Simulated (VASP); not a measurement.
# W2Se3S (an interface model) in VASP: single point with PBEsol+D3(BJ)

Aim: the single point of W2Se3S (an interface model) with PBEsol+D3(BJ).

All numbers are computed with VASP 6.6.1; they aren't measurements. Logs are shortened: lines on timing, memory, paths and dates and some standing lists are left out, and cuts for length are marked.

### Step 1. The cell of the first run

The cell holds layers of an interface, 6 atoms: a = 3.240 Å, b = 3.240 Å, c = 24.760 Å, α = 90.00°, β = 90.00°, γ = 120.00°.

### Step 2. Single point, PBEsol+D3(BJ)

Contents of INCAR:

```
SYSTEM = W2Se3S
  PREC = Accurate
  ENCUT = 400
  EDIFF = 1E-6
  ISMEAR = 0
  SIGMA = 0.04
  LREAL = .FALSE.
  LASPH = .TRUE.
  NELM = 120
  ALGO = Normal
  ISIF = 2
  LWAVE = .FALSE.
  LCHARG = .FALSE.
  LDIPOL = .TRUE.
  IDIPOL = 3
  DIPOL = 0.5 0.5 0.501
  GGA = PS
  IVDW = 12
  NBANDS = 35
  GGA_COMPAT = .FALSE.
  NELMDL = -8
```

Contents of KPOINTS:

```
regular mesh
0
G
  12 12 1
  0 0 0
```

Contents of POSCAR:

```
W2Se3S
1.0
    3.2404358972      0.0000000000      0.0000000000
   -1.6202179486      2.8062998063      0.0000000000
    0.0000000000      0.0000000000     24.7600000000
Se W S
3 2 1
Direct
    0.6666666667      0.3333333333      0.3112694539
    0.6666666667      0.3333333333      0.4467847856
    0.0000000000      0.0000000000      0.6891004816
    0.3333333333      0.6666666667      0.3791512419
    0.3333333333      0.6666666667      0.6208285912
    0.0000000000      0.0000000000      0.5597313587
```

Potentials or basis: VASP PAW PBE potentials, release 64 (Se, W_sv, S).

The run is started by

```sh
cat potpaw_PBE.64/Se/POTCAR potpaw_PBE.64/W_sv/POTCAR potpaw_PBE.64/S/POTCAR > POTCAR
mpirun -np 1 vasp_std > vasp.out
```

OUTCAR:

```text
SYSTEM = W2Se3S
   PREC = Accurate
   ENCUT = 400
   EDIFF = 1E-6
   ISMEAR = 0
   LREAL = .FALSE.
   LASPH = .TRUE.
   NELM = 120
   ISIF = 2
   GGA = PS
   IVDW = 12
   NELMDL = -8
 IVDW          = 12

 ion  position               nearest neighbor table
   1  0.667  0.333  0.311-   4 2.51   4 2.51   4 2.51
   2  0.667  0.333  0.447-   4 2.51   4 2.51   4 2.51
   3  0.000  0.000  0.689-   5 2.52   5 2.52   5 2.52
   4  0.333  0.667  0.379-   2 2.51   2 2.51   2 2.51   1 2.51   1 2.51   1 2.51
   5  0.333  0.667  0.621-   6 2.41   6 2.41   6 2.41   3 2.52   3 2.52   3 2.52
   6  0.000  0.000  0.560-   5 2.41   5 2.41   5 2.41

  LATTYP: Found a hexagonal cell.
 ALAT       =     3.2404358972
 C/A-ratio  =     7.6409473248

  Lattice vectors:

 A1 = (   3.2404358972,   0.0000000000,   0.0000000000)
 A2 = (  -1.6202179486,   2.8062998063,   0.0000000000)
 A3 = (   0.0000000000,   0.0000000000,  24.7600000000)

Analysis of symmetry for initial positions (statically):
=====================================================================
 Subroutine PRICEL returns:
 Original cell was already a primitive cell.

 Routine SETGRP: Setting up the symmetry group for a
 hexagonal supercell.

 Subroutine GETGRP returns: Found  6 space group operations
 (whereof  6 operations were pure point group operations)
 out of a pool of 24 trial point group operations.

The static configuration has the point symmetry C_3v.

Analysis of symmetry for dynamics (positions and initial velocities):
=====================================================================
 Subroutine PRICEL returns:
 Original cell was already a primitive cell.

 Routine SETGRP: Setting up the symmetry group for a
 hexagonal supercell.

 Subroutine GETGRP returns: Found  6 space group operations
 (whereof  6 operations were pure point group operations)
 out of a pool of 24 trial point group operations.

The dynamic configuration has the point symmetry C_3v.

 Subroutine INISYM returns: Found  6 space group operations
 (whereof  6 operations are pure point group operations),
 and found     1 'primitive' translations

----------------------------------------------------------------------------------------

                                     Primitive cell

  volume of cell :     225.1584

  direct lattice vectors                    reciprocal lattice vectors
     3.240435897  0.000000000  0.000000000     0.308600457  0.178170557  0.000000000
    -1.620217949  2.806299806  0.000000000     0.000000000  0.356341114  0.000000000
     0.000000000  0.000000000 24.760000000     0.000000000  0.000000000  0.040387722

  length of vectors
     3.240435897  3.240435897 24.760000000     0.356341114  0.356341114  0.040387722

  position of ions in fractional coordinates (direct lattice)
     0.666666667  0.333333333  0.311269454
     0.666666667  0.333333333  0.446784786
     0.000000000  0.000000000  0.689100482
     0.333333333  0.666666667  0.379151242
     0.333333333  0.666666667  0.620828591
     0.000000000  0.000000000  0.559731359

  ion indices of the primitive-cell ions
   primitive index   ion index
                 1           1
                 2           2
                 3           3
                 4           4
                 5           5
                 6           6

----------------------------------------------------------------------------------------

 KPOINTS: regular mesh

Automatic generation of k-mesh.
 Grid dimensions read from file:
 generate k-points for:   12   12    1

 Generating k-lattice:

  Cartesian coordinates                     Fractional coordinates (reciprocal lattice)
     0.025716705  0.014847546  0.000000000     0.083333333  0.000000000  0.000000000
     0.000000000  0.029695093  0.000000000     0.000000000  0.083333333  0.000000000
     0.000000000  0.000000000  0.040387722     0.000000000  0.000000000  1.000000000

  Length of vectors
     0.029695093  0.029695093  0.040387722

  Shift w.r.t. Gamma in fractional coordinates (k-lattice)
     0.000000000  0.000000000  0.000000000

 Subroutine IBZKPT returns following result:
 ===========================================

 Found     19 irreducible k-points:

 Following reciprocal coordinates:
            Coordinates               Weight
  0.000000  0.000000  0.000000      1.000000
  0.083333  0.000000  0.000000      6.000000
  0.166667  0.000000  0.000000      6.000000
  0.250000  0.000000  0.000000      6.000000
  0.333333  0.000000  0.000000      6.000000
  0.416667  0.000000  0.000000      6.000000
[... 11 lines left out ...]
  0.333333  0.250000  0.000000     12.000000
  0.333333  0.333333  0.000000      2.000000
   k-points           NKPTS =     19   k-points in BZ     NKDIM =     19   number of bands    NBANDS=     35
   number of dos      NEDOS =    301   number of ions     NIONS =      6
   total plane-waves  NPLWV =  93312
   dimension x,y,z NGX =    24 NGY =   24 NGZ =  162
   dimension x,y,z NGXF=    48 NGYF=   48 NGZF=  324
   ions per type =               3   2   1
   NGX,Y,Z   is equivalent  to a cutoff of  12.31, 12.31, 10.88 a.u.
   NGXF,Y,Z  is equivalent  to a cutoff of  24.63, 24.63, 21.75 a.u.
 SYSTEM =  W2Se3S
   PREC   = accura    normal or accurate (medium, high low for compatibility)
   ISTART =      0    job   : 0-new  1-cont  2-samecut
   ICHARG =      2    charge: 1-file 2-atom 10-const
   ISPIN  =      1    spin polarized calculation?
   LNONCOLLINEAR =      F non collinear calculations
   LSORBIT =      F    spin-orbit coupling
   LASPH  =      T    aspherical Exc in radial PAW
   ENCUT  =  400.0 eV  29.40 Ry    5.42 a.u.   5.28  5.28 40.38*2*pi/ulx,y,z
   NELM   =    120;   NELMIN=  2; NELMDL= -8     # of ELM steps
   EDIFF  = 0.1E-05   stopping-criterion for ELM
   LREAL  =      F    real-space projection
   EDIFFG = 0.1E-04   stopping-criterion for IOM
   NSW    =      0    number of steps for IOM
   IBRION =     -1    ionic relax: 0-MD 1-quasi-New 2-CG
   NFREE  =      0    steps in history (QN), initial steepest desc. (CG)
   ISIF   =      2    stress and relaxation
   ISYM   =      2    0-nonsym 1-usesym 2-fastsym
   POTIM  = 0.5000    time-step for ionic-motion
   TEBEG  =    0.0;   TEEND  =   0.0 temperature during run
   PSTRESS=    0.0 pullay stress
   NELECT =      52.0000    total number of electrons
   NUPDOWN=      -1.0000    fix difference up-down
   EMIN   =  10.00;   EMAX   =-10.00  energy-range for DOS
   EFERMI =   0.00;   METHOD = LEGACY
   ISMEAR =     0;   SIGMA  =   0.04  broadening in eV -4-tet -1-fermi 0-gaus
   EFERMI_NEDOS =   21; number of points for ismear=-14 and -15
   IALGO  =     38    algorithm
   IMIX   =      4    mixing-type and parameters
     AMIX     =   0.40;   BMIX     =  1.00
     AMIX_MAG =   1.60;   BMIX_MAG =  1.00
  volume/ion in A,a.u.               =      37.53       253.24
  Fermi-wavevector in a.u.,A,eV,Ry     =   1.004415  1.898069 13.726233  1.008850
  Thomas-Fermi vector in A             =   2.137029
   LORBIT       =      0    0 simple, 1 ext, 2 COOP (PROOUT), +10 PAW based schemes
   GGA     = PS    functional components
   LHFCALC =     F    Hartree Fock is set to
   AEXX    =    0.0000 exact exchange contribution
   IVDW    =    12    specifies the selected vdW correction
   LEPSILON=     F    determine dielectric tensor
   LRPA    =     F    only Hartree local field effects (RPA)
 non-spin polarized calculation
 Gauss-broadening in eV      SIGMA  =   0.04
  energy-cutoff  :      400.00
  volume of cell :      225.16
 maximum number of plane-waves:      4136
 NGX is ok and might be reduce to    24
   NGX = 11   NGY = 11   NGZ = 81

 number of electron      52.0000006 magnetization

 dipolmoment           0.000000      0.000000     -0.027434 electrons x Angstroem

 Free energy of the ion-electron system (eV)
  ---------------------------------------------------
  ext. energy  EPLUGINS =         0.00000000
  ---------------------------------------------------
  free energy    TOTEN  =       -47.39187667 eV

  energy without entropy =      -47.39187667  energy(sigma->0) =      -47.39187667

 E-fermi :   1.6469     XC(G=0):  -6.0335

 val. band max:        1.3088851910   @ k =   0.0000   0.0000   0.0000
 cond. band min:       2.0588277994   @ k =   0.3333   0.3333   0.0000
 fundamental gap:      0.7499426084
 Fermi energy:         1.6468667497

 k-point     1 :       0.0000    0.0000    0.0000
  band No.  band energies     occupation
      1     -73.5178      2.00000
      2     -72.9052      2.00000
      3     -37.7744      2.00000
      4     -37.6316      2.00000
      5     -37.6316      2.00000
      6     -37.1980      2.00000
[... 27 lines left out ...]
     34       4.3173      0.00000
     35       4.9927      0.00000

 k-point     2 :       0.0833    0.0000    0.0000
  band No.  band energies     occupation
      1     -73.5170      2.00000
      2     -72.9043      2.00000
      3     -37.7709      2.00000
      4     -37.6508      2.00000
      5     -37.6361      2.00000
      6     -37.1943      2.00000
[... 27 lines left out ...]
     34       4.3338      0.00000
     35       5.2575      0.00000

 k-point     3 :       0.1667    0.0000    0.0000
  band No.  band energies     occupation
      1     -73.5146      2.00000
      2     -72.9019      2.00000
      3     -37.7612      2.00000
      4     -37.7026      2.00000
      5     -37.6482      2.00000
      6     -37.1844      2.00000
[... 27 lines left out ...]
     34       4.7562      0.00000
     35       5.7089      0.00000

 k-point     4 :       0.2500    0.0000    0.0000
  band No.  band energies     occupation
      1     -73.5113      2.00000
      2     -72.8987      2.00000
      3     -37.7728      2.00000
      4     -37.7480      2.00000
      5     -37.6648      2.00000
      6     -37.1708      2.00000
[... 27 lines left out ...]
     34       5.1706      0.00000
     35       6.2943      0.00000

 k-point     5 :       0.3333    0.0000    0.0000
  band No.  band energies     occupation
      1     -73.5080      2.00000
      2     -72.8954      2.00000
      3     -37.8420      2.00000
      4     -37.7347      2.00000
      5     -37.6812      2.00000
      6     -37.2230      2.00000
[... 448 lines left out ...]
 k-point    17 :       0.2500    0.2500    0.0000
  band No.  band energies     occupation
      1     -73.5048      2.00000
      2     -72.8921      2.00000
      3     -37.8592      2.00000
      4     -37.7503      2.00000
      5     -37.7215      2.00000
      6     -37.2398      2.00000
[... 27 lines left out ...]
     34       5.7433      0.00000
     35       6.8769      0.00000

 k-point    18 :       0.3333    0.2500    0.0000
  band No.  band energies     occupation
      1     -73.5036      2.00000
      2     -72.8909      2.00000
      3     -37.8626      2.00000
      4     -37.7782      2.00000
      5     -37.7166      2.00000
      6     -37.2432      2.00000
[... 27 lines left out ...]
     34       5.7886      0.00000
     35       6.3010      0.00000

 k-point    19 :       0.3333    0.3333    0.0000
  band No.  band energies     occupation
      1     -73.5031      2.00000
      2     -72.8905      2.00000
      3     -37.8413      2.00000
      4     -37.8113      2.00000
      5     -37.7148      2.00000
      6     -37.2214      2.00000
[... 27 lines left out ...]
     34       6.0271      0.00000
     35       6.1810      0.00000

------------------------ aborting loop because EDIFF is reached ----------------------------------------

 vacuum level on the upper side and lower side of the slab       (xc-potential included)        -0.477         0.061

 Edisp (eV)   -2.16176

 E8    (eV) :    -1.4677

  FORCE on cell =-STRESS in cart. coord.  units (eV):
  Direction    XX          YY          ZZ          XY          YZ          ZX
  --------------------------------------------------------------------------------------
  -------------------------------------------------------------------------------------
  Total      -1.38812    -1.38812     0.29462     0.00000     0.00000     0.00000
  in kB      -9.87754    -9.87754     2.09649     0.00000     0.00000     0.00000
  external pressure =       -5.89 kB  Pullay stress =        0.00 kB

 VOLUME and BASIS-vectors are now :
 -----------------------------------------------------------------------------
  energy-cutoff  :      400.00
  volume of cell :      225.16
      direct lattice vectors                 reciprocal lattice vectors
     3.240435897  0.000000000  0.000000000     0.308600457  0.178170557  0.000000000
    -1.620217949  2.806299806  0.000000000     0.000000000  0.356341114  0.000000000
     0.000000000  0.000000000 24.760000000     0.000000000  0.000000000  0.040387722

 POSITION                                       TOTAL-FORCE (eV/Angst)
 -----------------------------------------------------------------------------------
      1.62022      0.93543      7.70703        -0.000000      0.000000     -0.064848
      1.62022      0.93543     11.06239         0.000000     -0.000000      0.061727
      0.00000      0.00000     17.06213         0.000000      0.000000      0.061363
     -0.00000      1.87087      9.38778         0.000000     -0.000000     -0.001230
     -0.00000      1.87087     15.37172        -0.000000      0.000000     -0.036153
      0.00000      0.00000     13.85895         0.000000     -0.000000     -0.020859
 -----------------------------------------------------------------------------------
    total drift:                                0.000000     -0.000000     -0.000308

  FREE ENERGIE OF THE ION-ELECTRON SYSTEM (eV)
  ---------------------------------------------------
  free  energy   TOTEN  =       -49.5536332915 eV

  energy  without entropy=      -49.5536332915  energy(sigma->0) =      -49.55363329

 vacuum level on the upper side and lower side of the slab         5.434         5.988
```

It took 4.1 min on 1 thread of Intel Xeon 8481C, shared host; peak memory 0.35 GiB.

Results:

```
Free energy                : -49.5536 eV
Largest force              : 0.065 eV/Å
Band gap on the k mesh     : 0.75 eV (least direct gap 1.05 eV)
Dispersion energy per atom : -0.360 eV
```

Forces in eV/Å, atoms in the order of the input:
```
Se   0.000  0.000 -0.065
Se   0.000  0.000  0.062
Se   0.000  0.000  0.061
W    0.000  0.000 -0.001
W    0.000  0.000 -0.036
S    0.000  0.000 -0.021
```

Caveat: the PAW data sets were made with another functional, which shifts forces and pressure a little; spin-orbit coupling is left out, which moves the levels of the heavy elements.
